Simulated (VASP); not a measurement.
ZrTeSe, a slab with vacuum:

```
CELL_PARAMETERS angstrom
3.82744 0.00000 0.00000
-1.91372 3.31466 0.00000
0.00000 0.00000 31.62931
ATOMIC_POSITIONS crystal
Zr 0.33333 0.66667 0.28868
Se 0.66667 0.33333 0.33785
Te 0.66667 0.33333 0.22711
```

Base run:

| Item | Value |
| --- | --- |
| Program | VASP 6.6.1 |
| Functional | PBE |
| Potentials or basis | VASP PAW PBE potentials, release 64 (Zr_sv, Se, Te) |
| Cutoff | 520 eV |
| k mesh | 12 × 12 × 1 |
| Occupations | gaussian, width 0.01 eV |
| Spin | no spin polarisation |

Its results: band gap on the k mesh 0.49 eV, indirect (least direct gap 0.81 eV); largest force 0.219 eV/Å.

The run is repeated on the same cell with these changes: functional from PBE to r2SCAN. What comes out?

Band gap on the k mesh 0.76 eV, indirect (least direct gap 1.12 eV); largest force 0.014 eV/Å.

r2SCAN gives the wider gap, since meta-GGAs in the generalised Kohn-Sham scheme recover part of the derivative discontinuity.

Caveats: spin-orbit coupling is left out, which moves the levels of the heavy elements; the PAW data sets were made with another functional, which shifts forces and pressure a little (some runs).

A k mesh can miss the band edges.

Wall times with 3 atoms in the input: PBE single point, 3.5 min; r2SCAN single point, 18 min. They ran on one MPI rank of Intel Xeon Platinum 8259CL (Skylake/Cascade Lake). Launch command: `mpirun -np 1 vasp_std > vasp.out`. This isn't a like-for-like benchmark. The hosts were shared with other jobs, which can slow a run.
